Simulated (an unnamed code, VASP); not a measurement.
## SbP: VASP beside the unnamed code

```xyz
2
Lattice="3.4518 0.0000 0.0000 0.0000 3.4518 0.0000 0.0000 0.0000 3.4345" Properties=species:S:1:pos:R:3 pbc="T T T"
Sb    1.7259    1.7259    1.7173
P     0.0000    0.0000    0.0000
```

Alike in both runs: functional r2SCAN; k mesh 16 × 16 × 18; occupations gaussian, width 0.1 eV; no spin polarisation.

The unnamed code relaxed the structure, and its values are those at the end. VASP's run is a single point on that final structure, the one shown.

|  | VASP | unnamed code |
| --- | --- | --- |
| version | VASP 6.6.1 | unnamed code |
| potentials or method | VASP PAW PBE potentials, release 64 (Sb, P) | scalar-relativistic, plane waves, PAW |
| plane-wave cutoff (eV) | 520 | 500 |
| valence electrons in the cell | 10 | 20 |

|  | VASP | unnamed code | unnamed code less VASP |
| --- | --- | --- | --- |
| gap on the k mesh at the Fermi level (eV) | none | none | - |
| pressure (GPa) | -0.2 | 0.0 | +0.23 |

VASP's potentials were made for PBE, not for r2SCAN. A gap of «none» marks a metal or a gap that the smearing closes. VASP's potentials hold 10 valence electrons a cell and the unnamed code's 20, so a difference there can come from the potentials and not from the codes.

Spin-orbit coupling is off throughout.

Time and hardware:

- unnamed code: 50 s of wall time on 1 thread of an AMD EPYC 9B45 (Zen 5), started by `dft run input.yaml --threads 1 --pin off --max-ram 2560MiB --backend cpu --events-out ev --progress --plain --runs-dir out`.

Each run was timed once on a host shared with other jobs, which can slow it. The unnamed code's time covers its whole relaxation, of 5 steps. The unnamed code was a development build. These times show the scale of the cost.
